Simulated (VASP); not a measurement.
A run of VASP 6.6.1 is set up as follows.

The input INCAR:

```
SYSTEM = P
PREC     = Accurate       ! precision mode
ENCUT    = 520            ! plane-wave cutoff, eV
EDIFF    = 1E-6           ! SCF threshold, eV
ISMEAR   = -1             ! smearing method
SIGMA    = 0.08           ! smearing width, eV
LREAL    = .FALSE.        ! projectors in reciprocal space
LASPH    = .TRUE.         ! aspherical terms in the spheres
NELM     = 80             ! most SCF steps
ALGO     = Normal         ! electronic algorithm
ISIF     = 2              ! what is computed and relaxed
LWAVE    = .FALSE.        ! write WAVECAR
LCHARG   = .TRUE.         ! write CHGCAR
GGA      = PE             ! functional
LELF     = .TRUE.         ! ELF
LVHAR    = .TRUE.       
NBANDS   = 12             ! bands
```

KPOINTS

```
Automatic mesh
0
G
  19 19 19
  0 0 0
```

File POSCAR:

```
P
1.0
   -2.0432721054      2.0432721054      1.0814141124
    2.0432721054     -2.0432721054      1.0814141124
    2.0432721054      2.0432721054     -1.0814141124
P
2
Direct
   -0.3750000000     -0.1250000000     -0.2500000000
    0.3750000000      0.1250000000      0.2500000000
```

Potentials or basis: VASP PAW PBE potentials, release 64 (P).

Command:

```bash
$ cat potpaw_PBE.64/P/POTCAR > POTCAR
$ mpirun -np 1 vasp_std > vasp.out
```

(1) Predict the band gap on the k mesh.

(2) Predict the pressure.

Results:

(1) zero (bands 5 and 6 overlap by 8.09 eV).

(2) 118.1 GPa.

Caveat: the cell stands under pressure.

The PBE single point behind this (2 atoms in its input) took 1.9 min (wall time) on one MPI rank of virtual AMD Turin. The host was shared with other jobs.
